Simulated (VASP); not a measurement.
# InP (F-43m) in VASP: further runs

The runs below take InP through single point, relaxation of cell and atoms, with PBEsol-based global hybrid with 25 % exact exchange, PBE-based screened hybrid with 25 % exact exchange.

All numbers are computed with VASP 6.6.1; they aren't measurements. Logs are shortened: lines on timing, memory, paths and dates and some standing lists are left out, and cuts for length are marked.

## Step 1: The cell of the first run

It takes space group F-43m (No. 216, cubic). Conventional cell: a = 5.861 Å, b = 5.861 Å, c = 5.861 Å, α = 90.00°, β = 90.00°, γ = 90.00°. Within 3.3 Å of In (site symmetry -43m) lie 4 P at 2.54 Å. Within 3.3 Å of P (site symmetry -43m) lie 4 In at 2.54 Å.

## Step 2: Single point, PBEsol-based global hybrid with 25 % exact exchange

POSCAR

```
InP
1.0
    0.0000000000      2.9305000000      2.9305000000
    2.9305000000      0.0000000000      2.9305000000
    2.9305000000      2.9305000000      0.0000000000
In P
1 1
Direct
    0.0000000000      0.0000000000      0.0000000000
    0.7500000000      0.7500000000      0.7500000000
```

INCAR.step1

```
SYSTEM = InP
PREC = Accurate
ENCUT = 520
EDIFF = 1E-5
ISMEAR = -1
SIGMA = 0.05
LREAL = .FALSE.
LASPH = .TRUE.
NELM = 60
ALGO = Normal
ISIF = 2
LWAVE = .TRUE.
LCHARG = .FALSE.
GGA = PE
NBANDS = 16
```

INCAR.step2

```
SYSTEM = InP
PREC = Accurate
ENCUT = 520
EDIFF = 1E-7
ISMEAR = -1
SIGMA = 0.05
LREAL = .FALSE.
LASPH = .TRUE.
NELM = 60
ALGO = Normal
ISIF = 2
LWAVE = .FALSE.
LCHARG = .FALSE.
GGA = PS
LHFCALC = .TRUE.
AEXX = 0.25
PRECFOCK = Normal
ISTART = 1
NBANDS = 16
```

KPOINTS

```
regular mesh
0
G
  4 4 4
  0 0 0
```

Potentials or basis: VASP PAW PBE potentials, release 64 (In_d, P).

The run is started by

```sh
> cat potpaw_PBE.64/In_d/POTCAR potpaw_PBE.64/P/POTCAR > POTCAR
> cp INCAR.step1 INCAR
> mpirun -np 1 vasp_std > vasp.out
> cp INCAR.step2 INCAR
> mpirun -np 1 vasp_std > vasp.out
```

OUTCAR:

```text
SYSTEM = InP
   PREC = Accurate
   ENCUT = 520
   EDIFF = 1E-7
   ISMEAR = -1
   LREAL = .FALSE.
   LASPH = .TRUE.
   NELM = 60
   ISIF = 2
   GGA = PS
   LHFCALC = .TRUE.
   AEXX = 0.25
   PRECFOCK = Normal
   ISTART = 1

 ion  position               nearest neighbor table
   1  0.000  0.000  0.000-   2 2.54   2 2.54   2 2.54   2 2.54
   2  0.750  0.750  0.750-   1 2.54   1 2.54   1 2.54   1 2.54

  LATTYP: Found a face centered cubic cell.
 ALAT       =     5.8610000000

  Lattice vectors:

 A1 = (   0.0000000000,   2.9305000000,   2.9305000000)
 A2 = (   2.9305000000,   0.0000000000,   2.9305000000)
 A3 = (   2.9305000000,   2.9305000000,   0.0000000000)

Analysis of symmetry for initial positions (statically):
=====================================================================
 Subroutine PRICEL returns:
 Original cell was already a primitive cell.

 Routine SETGRP: Setting up the symmetry group for a
 face centered cubic supercell.

 Subroutine GETGRP returns: Found 24 space group operations
 (whereof 24 operations were pure point group operations)
 out of a pool of 48 trial point group operations.

The static configuration has the point symmetry T_d .

Analysis of symmetry for dynamics (positions and initial velocities):
=====================================================================
 Subroutine PRICEL returns:
 Original cell was already a primitive cell.

 Routine SETGRP: Setting up the symmetry group for a
 face centered cubic supercell.

 Subroutine GETGRP returns: Found 24 space group operations
 (whereof 24 operations were pure point group operations)
 out of a pool of 48 trial point group operations.

The dynamic configuration has the point symmetry T_d .

 Subroutine INISYM returns: Found 24 space group operations
 (whereof 24 operations are pure point group operations),
 and found     1 'primitive' translations

----------------------------------------------------------------------------------------

                                     Primitive cell

  volume of cell :      50.3333

  direct lattice vectors                    reciprocal lattice vectors
     0.000000000  2.930500000  2.930500000    -0.170619348  0.170619348  0.170619348
     2.930500000  0.000000000  2.930500000     0.170619348 -0.170619348  0.170619348
     2.930500000  2.930500000  0.000000000     0.170619348  0.170619348 -0.170619348

  length of vectors
     4.144352845  4.144352845  4.144352845     0.295521380  0.295521380  0.295521380

  position of ions in fractional coordinates (direct lattice)
     0.000000000  0.000000000  0.000000000
     0.750000000  0.750000000  0.750000000

  ion indices of the primitive-cell ions
   primitive index   ion index
                 1           1
                 2           2

----------------------------------------------------------------------------------------

 KPOINTS: regular mesh

Automatic generation of k-mesh.
 Grid dimensions read from file:
 generate k-points for:    4    4    4

 Generating k-lattice:

  Cartesian coordinates                     Fractional coordinates (reciprocal lattice)
    -0.042654837  0.042654837  0.042654837     0.250000000  0.000000000  0.000000000
     0.042654837 -0.042654837  0.042654837     0.000000000  0.250000000  0.000000000
     0.042654837  0.042654837 -0.042654837     0.000000000  0.000000000  0.250000000

  Length of vectors
     0.073880345  0.073880345  0.073880345

  Shift w.r.t. Gamma in fractional coordinates (k-lattice)
     0.000000000  0.000000000  0.000000000

 Subroutine IBZKPT returns following result:
 ===========================================

 Found      8 irreducible k-points:

 Following reciprocal coordinates:
            Coordinates               Weight
  0.000000  0.000000  0.000000      1.000000
  0.250000  0.000000  0.000000      8.000000
  0.500000  0.000000  0.000000      4.000000
  0.250000  0.250000  0.000000      6.000000
  0.500000  0.250000  0.000000     24.000000
 -0.250000  0.250000  0.000000     12.000000
  0.500000  0.500000  0.000000      3.000000
 -0.250000  0.500000  0.250000      6.000000
   k-points           NKPTS =      8   k-points in BZ     NKDIM =     64   number of bands    NBANDS=     16
   number of dos      NEDOS =    301   number of ions     NIONS =      2
   total plane-waves  NPLWV =  32768
   dimension x,y,z NGX =    32 NGY =   32 NGZ =   32
   dimension x,y,z NGXF=    64 NGYF=   64 NGZF=   64
   ions per type =               1   1
   NGX,Y,Z   is equivalent  to a cutoff of  12.84, 12.84, 12.84 a.u.
   NGXF,Y,Z  is equivalent  to a cutoff of  25.67, 25.67, 25.67 a.u.
 SYSTEM =  InP
   PREC   = accura    normal or accurate (medium, high low for compatibility)
   ISTART =      1    job   : 0-new  1-cont  2-samecut
   ICHARG =      0    charge: 1-file 2-atom 10-const
   ISPIN  =      1    spin polarized calculation?
   LNONCOLLINEAR =      F non collinear calculations
   LSORBIT =      F    spin-orbit coupling
[... 40 lines left out ...]
   LEPSILON=     F    determine dielectric tensor
   LRPA    =     F    only Hartree local field effects (RPA)
 non-spin polarized calculation
  energy-cutoff  :      520.00
  volume of cell :       50.33
 maximum number of plane-waves:      1380
 NGX is ok and might be reduce to    32

 number of electron      18.0000005 magnetization

 Free energy of the ion-electron system (eV)
  ---------------------------------------------------
  ext. energy  EPLUGINS =         0.00000000
  ---------------------------------------------------
  free energy    TOTEN  =       -11.36243763 eV

  energy without entropy =      -11.36243763  energy(sigma->0) =      -11.36243763

 E-fermi :   5.4375     XC(G=0):  -7.4859

 val. band max:        4.3308571536   @ k =   0.0000   0.0000   0.0000
 cond. band min:       6.4752260977   @ k =   0.0000   0.0000   0.0000
 fundamental gap:      2.1443689441
 Fermi energy:         5.4374969992

 k-point     1 :       0.0000    0.0000    0.0000
  band No.  band energies     occupation
      1     -11.6017      2.00000
      2     -11.6017      2.00000
      3     -11.6017      2.00000
      4     -11.4384      2.00000
      5     -11.4384      2.00000
      6      -8.4894      2.00000
[... 8 lines left out ...]
     15      15.5861      0.00000
     16      15.5861      0.00000

 k-point     2 :       0.2500    0.0000    0.0000
  band No.  band energies     occupation
      1     -11.6613      2.00000
      2     -11.5777      2.00000
      3     -11.5777      2.00000
      4     -11.4363      2.00000
      5     -11.4363      2.00000
      6      -7.7466      2.00000
[... 8 lines left out ...]
     15      14.5935      0.00000
     16      14.9667      0.00000

 k-point     3 :       0.5000    0.0000    0.0000
  band No.  band energies     occupation
      1     -11.7166      2.00000
      2     -11.5611      2.00000
      3     -11.5611      2.00000
      4     -11.4263      2.00000
      5     -11.4263      2.00000
      6      -6.5879      2.00000
[... 8 lines left out ...]
     15      16.9137      0.00000
     16      16.9137      0.00000

 k-point     4 :       0.2500    0.2500    0.0000
  band No.  band energies     occupation
      1     -11.7021      2.00000
      2     -11.5493      2.00000
      3     -11.5493      2.00000
      4     -11.4622      2.00000
      5     -11.4216      2.00000
      6      -7.5008      2.00000
[... 8 lines left out ...]
     15      16.1906      0.00000
     16      18.2088      0.00000

 k-point     5 :       0.5000    0.2500    0.0000
  band No.  band energies     occupation
      1     -11.7412      2.00000
      2     -11.5373      2.00000
      3     -11.5252      2.00000
      4     -11.4596      2.00000
      5     -11.4185      2.00000
      6      -6.3012      2.00000
[... 8 lines left out ...]
     15      17.0672      0.00000
     16      18.2541      0.00000

 k-point     6 :      -0.2500    0.2500    0.0000
  band No.  band energies     occupation
      1     -11.7120      2.00000
      2     -11.5536      2.00000
      3     -11.5471      2.00000
      4     -11.4404      2.00000
      5     -11.4343      2.00000
      6      -6.7330      2.00000
[... 8 lines left out ...]
     15      16.5490      0.00000
     16      18.1428      0.00000

 k-point     7 :       0.5000    0.5000    0.0000
  band No.  band energies     occupation
      1     -11.7849      2.00000
      2     -11.4945      2.00000
      3     -11.4945      2.00000
      4     -11.4910      2.00000
      5     -11.4047      2.00000
      6      -5.8613      2.00000
[... 8 lines left out ...]
     15      17.0981      0.00000
     16      18.0727      0.00000

 k-point     8 :      -0.2500    0.5000    0.2500
  band No.  band energies     occupation
      1     -11.7508      2.00000
      2     -11.5392      2.00000
      3     -11.5027      2.00000
      4     -11.4603      2.00000
      5     -11.4246      2.00000
      6      -5.7764      2.00000
[... 8 lines left out ...]
     15      17.6711      0.00000
     16      18.1853      0.00000

------------------------ aborting loop because EDIFF is reached ----------------------------------------

  FORCE on cell =-STRESS in cart. coord.  units (eV):
  Direction    XX          YY          ZZ          XY          YZ          ZX
  --------------------------------------------------------------------------------------
  -------------------------------------------------------------------------------------
  Total       -0.1796517     -0.1796517     -0.1796517      0.0000000      0.0000000      0.0000000
  in kB       -5.7185602     -5.7185602     -5.7185602      0.0000000      0.0000000      0.0000000
  external PRESSURE =      -5.7185602 kB  Pullay stress =       0.0000000 kB

 VOLUME and BASIS-vectors are now :
 -----------------------------------------------------------------------------
  energy-cutoff  :      520.00
  volume of cell :       50.33
      direct lattice vectors                 reciprocal lattice vectors
     0.000000000  2.930500000  2.930500000    -0.170619348  0.170619348  0.170619348
     2.930500000  0.000000000  2.930500000     0.170619348 -0.170619348  0.170619348
     2.930500000  2.930500000  0.000000000     0.170619348  0.170619348 -0.170619348

 POSITION                                       TOTAL-FORCE (eV/Angst)
 -----------------------------------------------------------------------------------
      0.00000      0.00000      0.00000         0.000000      0.000000      0.000000
      4.39575      4.39575      4.39575        -0.000000     -0.000000     -0.000000
 -----------------------------------------------------------------------------------
    total drift:                               -0.000013     -0.000023     -0.000012

  FREE ENERGIE OF THE ION-ELECTRON SYSTEM (eV)
  ---------------------------------------------------
  free  energy   TOTEN  =       -11.3624376255 eV

  energy  without entropy=      -11.3624376254  energy(sigma->0) =      -11.36243763
```

Run time: 4.2 min. Hardware: 1 thread of AMD EPYC 9R45 (Zen 5), shared host; peak memory 0.15 GiB.

What came out:

```yaml
Free_energy: -11.3624 eV
Pressure: -0.6 GPa
Band_gap_on_the_k_mesh: 2.14 eV
```

Caveat: the k points lie up to 0.46 Å⁻¹ apart; the PAW data sets were made with another functional, which shifts forces and pressure a little; spin-orbit coupling is left out, which moves the levels of the heavy elements.

## Step 3: Single point, PBE-based screened hybrid with 25 % exact exchange

This run uses another cell than the first one, of 25.86 Å³/atom.

POSCAR

```
InP
1.0
    0.0000000000      2.9571096077      2.9571096077
    2.9571096077      0.0000000000      2.9571096077
    2.9571096077      2.9571096077      0.0000000000
In P
1 1
Direct
    0.0000000000      0.0000000000      0.0000000000
    0.7500000000      0.7500000000      0.7500000000
```

INCAR.step1

```
PREC = Accurate
ENCUT = 520
EDIFF = 1E-5
ISMEAR = -1
SIGMA = 0.05
LREAL = False
LASPH = True
NELM = 80
ALGO = Normal
ISIF = 2
LWAVE = True
NBANDS = 16
GGA = PE
```

INCAR.step2

```
PREC = Accurate
ENCUT = 520
EDIFF = 1E-7
ISMEAR = -1
SIGMA = 0.05
LREAL = False
LASPH = True
NELM = 80
ALGO = Normal
ISIF = 2
LWAVE = False
LCHARG = True
GGA = PE
LHFCALC = True
AEXX = 0.25
HFSCREEN = 0.3
PRECFOCK = Normal
LELF = True
LVHAR = True
NBANDS = 16
ISTART = 1
```

KPOINTS

```
regular mesh
0
Gamma
  4 4 4
```

Potentials or basis: VASP PAW PBE potentials, release 64 (In_d, P).

The run is started by

```sh
> cat potpaw_PBE.64/In_d/POTCAR potpaw_PBE.64/P/POTCAR > POTCAR
> cp INCAR.step1 INCAR
> mpirun -np 1 vasp_std > vasp.out
> cp INCAR.step2 INCAR
> mpirun -np 1 vasp_std > vasp.out
```

Run time: 3.6 min. Hardware: 1 thread of AMD EPYC 9R45 (Zen 5), shared host; peak memory 0.25 GiB.

The run converged. Its results:

- Free energy: -9.5906 eV
- Pressure: -0.1 GPa
- Band gap on the k mesh: 1.19 eV

Levels at points of the mesh, in eV from the valence-band top:
```
           k point  band 5  band 6  band 7  band 8  band 9  band 10  band 11  band 12  band 13  band 14
(0.00, 0.00, 0.00)  -15.62  -12.42    0.00    0.00    0.00     1.19     4.72     4.72     4.72     9.24
(0.50, 0.00, 0.00)  -15.61  -10.65   -6.00   -1.00   -1.00     2.02     5.44     5.44     7.77    10.22
(0.50, 0.50, 0.00)  -15.59   -9.97   -6.03   -2.40   -2.40     2.25     2.82    10.01    10.47    10.47
```

Caveat: the k points lie up to 0.46 Å⁻¹ apart; the PAW data sets were made with another functional, which shifts forces and pressure a little; spin-orbit coupling is left out, which moves the levels of the heavy elements.

## Step 4: Relaxation of cell and atoms, PBE-based screened hybrid with 25 % exact exchange

POSCAR

```
InP
1.0
    0.0000000000      2.9305000000      2.9305000000
    2.9305000000      0.0000000000      2.9305000000
    2.9305000000      2.9305000000      0.0000000000
In P
1 1
Direct
    0.0000000000      0.0000000000      0.0000000000
    0.7500000000      0.7500000000      0.7500000000
```

INCAR.step1

```
SYSTEM = InP
ALGO     = Normal         ! electronic algorithm
EDIFF    = 1E-5           ! SCF threshold, eV
ENCUT    = 600            ! plane-wave cutoff, eV
GGA      = PE             ! functional
ISMEAR   = -1             ! smearing method
LASPH    = .True.         ! aspherical terms in the spheres
LCHARG   = .False.        ! write CHGCAR
LREAL    = .False.        ! projectors in reciprocal space
LWAVE    = .True.         ! write WAVECAR
NBANDS   = 16             ! bands
NELM     = 80             ! most SCF steps
PREC     = Accurate       ! precision mode
SIGMA    = 0.05           ! smearing width, eV
```

INCAR.step2

```
SYSTEM = InP
AEXX     = 0.25           ! exact-exchange fraction
ALGO     = Normal         ! electronic algorithm
EDIFF    = 1E-7           ! SCF threshold, eV
EDIFFG   = -0.01          ! ionic threshold
ENCUT    = 600            ! plane-wave cutoff, eV
GGA      = PE             ! functional
HFSCREEN = 0.3            ! screening, 1/A
IBRION   = 2              ! ionic algorithm
ISIF     = 3              ! what is computed and relaxed
ISMEAR   = -1             ! smearing method
ISTART   = 1            
LASPH    = .True.         ! aspherical terms in the spheres
LCHARG   = .False.        ! write CHGCAR
LHFCALC  = .True.         ! exact exchange
LREAL    = .False.        ! projectors in reciprocal space
LWAVE    = .False.        ! write WAVECAR
NELM     = 80             ! most SCF steps
NSW      = 60             ! ionic steps
PREC     = Accurate       ! precision mode
PRECFOCK = Normal       
SIGMA    = 0.05           ! smearing width, eV
```

KPOINTS

```
k-points
0
Gamma
  4 4 4
  0 0 0
```

The run is started by

```sh
> cat potpaw_PBE.64/In_d/POTCAR potpaw_PBE.64/P/POTCAR > POTCAR
> cp INCAR.step1 INCAR
> mpirun -np 1 vasp_std > vasp.out
> cp INCAR.step2 INCAR
> mpirun -np 1 vasp_std > vasp.out
```

Run time: 18 min. Hardware: 1 thread of AMD EPYC 9R45 (Zen 5), shared host; peak memory 0.3 GiB.

The run converged. Its results:

```
Free energy                           : -9.5906 eV
Relaxed volume                        : 25.84 Å³/atom
Relaxed cell                          : a = 4.181 Å, b = 4.181 Å, c = 4.181 Å, α = 60.00°, β = 60.00°, γ = 60.00°
Space group after relaxing (to 0.1 Å) : F-43m (No. 216)
Energy gained by relaxing             : 3.9 meV/atom
Ionic steps                           : 3
Pressure after relaxing               : 0.0 GPa
Band gap on the k mesh                : 1.20 eV
```

The path:
| step | energy change (eV) | largest force (eV/Å) | pressure (GPa) | volume (Å³) |
| --- | --- | --- | --- | --- |
| 1 | 0.0000 | 0.0000 | 1.87 | 50.33 |
| 2 | -0.0049 | 0.0000 | -1.06 | 52.51 |
| 3 | -0.0077 | 0.0000 | -0.01 | 51.68 |

Final structure:
```xyz
2
Lattice="0.0000 2.9563 2.9563 2.9563 0.0000 2.9563 2.9563 2.9563 0.0000" Properties=species:S:1:pos:R:3 pbc="T T T"
In    0.0000    0.0000    0.0000
P     4.4345    4.4345    4.4345
```

Levels at points of the mesh, in eV from the valence-band top:
```
           k point  band 5  band 6  band 7  band 8  band 9  band 10  band 11  band 12  band 13
(0.00, 0.00, 0.00)  -15.62  -12.43    0.00    0.00    0.00     1.20     4.72     4.72     4.72
(0.50, 0.00, 0.00)  -15.61  -10.65   -6.00   -1.00   -1.00     2.02     5.45     5.45     7.77
(0.50, 0.50, 0.00)  -15.59   -9.98   -6.03   -2.41   -2.41     2.24     2.82    10.02    10.47
```

Caveat: the k points lie up to 0.46 Å⁻¹ apart in the final cell; the PAW data sets were made with another functional, which shifts forces and pressure a little; spin-orbit coupling is left out, which moves the levels of the heavy elements. Zero-point motion and thermal expansion aren't in these numbers.

## Step 5: Summary

```tsv
task	level	cell	cutoff (eV)	screening parameter	gap on the mesh (eV)	pressure (GPa)
single point	PBEsol-based global hybrid with 25 % exact exchange	a = 4.144 Å, angles 60.0°, 2 atoms	520	-	2.14	-0.6
single point	PBE-based screened hybrid with 25 % exact exchange	a = 4.182 Å, angles 60.0°, 2 atoms	520	0.3 1/Å	1.19	-0.1
relaxation of cell and atoms	PBE-based screened hybrid with 25 % exact exchange	relaxed from a = 4.144 Å, angles 60.0°, 2 atoms	600	0.3 1/Å	1.20	0.0
```

Alike in all rows: potentials or basis VASP PAW PBE potentials, release 64 (In_d, P); no spin polarisation; k mesh 4 × 4 × 4; smearing fermi-dirac 0.05 eV.

Caveats: all runs use coarse meshes; the PAW data sets were made with another functional, which shifts forces and pressure a little; spin-orbit coupling is left out, which moves the levels of the heavy elements.

Total energies depend on the potentials used, so only differences within one code and one set of settings carry meaning.
